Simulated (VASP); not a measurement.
Wanted: the native input for a VASP 6.6.1 run.

```yaml
Task: single point
Functional: PBE
Potentials_or_basis: VASP PAW PBE potentials, release 64 (Si, S, Se)
Cutoff: 520 eV
k_mesh: 12 × 12 × 1
Occupations: fermi-dirac, width 0.02 eV
Spin: no spin polarisation
Dipole_correction: yes
Further_INCAR_settings: ALGO = Normal; EDIFF = 1e-06; NBANDS = 15
```

The structure of SiSeS lies in POSCAR:

```
SiSeS
1.0
    3.3346699839      0.0000000000      0.0000000000
   -1.6673349919      2.8879089193      0.0000000000
    0.0000000000      0.0000000000     29.5719780424
Si S Se
1 1 1
Direct
    0.3333333333      0.6666666667      0.3061146310
    0.6666666667      0.3333333333      0.3544136492
    0.6666666667      0.3333333333      0.2524982330
```

The input as run:

INCAR

```
  PREC = Accurate
  ENCUT = 520
  EDIFF = 1E-6
  ISMEAR = -1
  SIGMA = 0.02
  LREAL = F
  LASPH = T
  NELM = 80
  ALGO = Normal
  ISIF = 2
  LWAVE = F
  LCHARG = F
  LDIPOL = T
  IDIPOL = 3
  DIPOL = 0.5 0.5 0.304
  GGA = PE
  NBANDS = 15
```

KPOINTS

```
Automatic mesh
0
Gamma
  12 12 1
```

Potentials or basis: VASP PAW PBE potentials, release 64 (Si, S, Se).

The run is started by

```bash
$ cat potpaw_PBE.64/Si/POTCAR potpaw_PBE.64/S/POTCAR potpaw_PBE.64/Se/POTCAR > POTCAR
$ mpirun -np 1 vasp_std > vasp.out
```

Results of the run:

- Largest force: 0.527 eV/Å
- Band gap on the k mesh: zero (bands 8 and 9 overlap by 0.49 eV)

It took 91 s on 1 thread of Intel(R) Xeon(R) 6975P-C (Granite Rapids) (shared host), peak memory 0.47 GiB.
